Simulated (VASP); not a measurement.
## B16CN16O: single point with PBE+D3(BJ)

B16CN16O, a slab with vacuum:

```
B N C O
1.0
    10.04000    0.00000    0.00000
    -5.02000    8.69490    0.00000
     0.00000    0.00000   13.00000
B N C O
16 16 1 1
Direct
  0.00232 0.00263 0.07309
  0.99971 0.25088 0.07722
  0.00698 0.49782 0.10310
  0.00658 0.75949 0.08724
  0.25381 0.00487 0.07382
  0.25225 0.25245 0.07033
  0.25437 0.50000 0.05802
  0.25739 0.75498 0.08461
  0.50383 0.00354 0.07279
  0.50273 0.25270 0.07824
  0.50252 0.50306 0.07114
  0.50417 0.75488 0.06599
  0.75223 0.00255 0.07159
  0.75099 0.25215 0.08616
  0.74353 0.49986 0.11312
  0.75078 0.75086 0.07596
  0.16897 0.08646 0.07167
  0.16797 0.33627 0.06836
  0.16550 0.58589 0.04574
  0.17024 0.83837 0.07911
  0.41897 0.08620 0.07372
  0.41787 0.33607 0.07302
  0.41834 0.58669 0.06152
  0.42327 0.83854 0.07120
  0.66968 0.08623 0.07381
  0.66609 0.33345 0.08989
  0.66566 0.58598 0.08101
  0.66994 0.83600 0.06794
  0.91906 0.08511 0.07279
  0.91690 0.33139 0.09179
  0.92515 0.59010 0.10569
  0.91903 0.83567 0.07821
  0.16376 0.60565 0.16190
  0.83941 0.55653 0.20559
```

* Program: VASP 6.6.1
* Task: single point
* Functional: PBE
* Dispersion: D3(BJ)
* Potentials or basis: VASP PAW PBE potentials, release 64 (B, N, C, O)
* Cutoff: 520 eV
* k mesh: 1 × 1 × 1
* Occupations: fermi-dirac, width 0.05 eV
* Spin: no spin polarisation
* Dipole correction: no
* Further INCAR settings: LREAL = Auto; ALGO = Normal; EDIFF = 1e-06; NBANDS = 92; NELMDL = -8

```json
{
 "Largest force": "0.241 eV/Å",
 "Band gap on the k mesh": "0.61 eV",
 "Dispersion energy per atom": "-0.079 eV"
}
```

Forces in eV/Å, atoms in the order of the input:
```
B    0.004 -0.003 -0.006
B    0.030  0.001 -0.002
B   -0.041 -0.021  0.007
B   -0.009 -0.007 -0.004
B    0.000  0.010  0.000
B    0.001  0.014  0.002
B    0.024  0.003 -0.015
B    0.015  0.017 -0.016
B   -0.007 -0.012 -0.011
B   -0.020  0.015  0.005
B   -0.002 -0.003 -0.012
B   -0.015 -0.009 -0.001
B   -0.003 -0.005  0.000
B   -0.010 -0.003  0.009
B   -0.080 -0.045 -0.105
B    0.006 -0.025  0.006
N   -0.011 -0.014 -0.002
N   -0.007 -0.019  0.003
N    0.011 -0.004 -0.078
N    0.012 -0.008  0.006
N    0.003  0.000  0.000
N    0.002 -0.016  0.001
N   -0.005  0.006  0.002
N   -0.008  0.005  0.003
N    0.011  0.012 -0.001
N    0.011 -0.005 -0.004
N    0.006  0.012  0.002
N    0.003  0.012  0.002
N   -0.009  0.002 -0.002
N    0.008  0.014 -0.004
N    0.082  0.037 -0.128
N    0.018  0.013  0.000
C   -0.009  0.013  0.101
O   -0.010  0.013  0.240
```

Levels at points of the mesh, in eV from the valence-band top:
```
           k point  band 67  band 68  band 69  band 70  band 71  band 72
(0.00, 0.00, 0.00)    -1.04    -0.82     0.00     0.61     3.62     4.25
```

Run time: 6.7 min on 1 thread of Intel(R) Xeon(R) Processor (Emerald Rapids) (shared host), peak memory 1.1 GiB.

Caveat: the k points lie up to 0.72 Å⁻¹ apart; there is no dipole correction, which matters where the two faces differ.
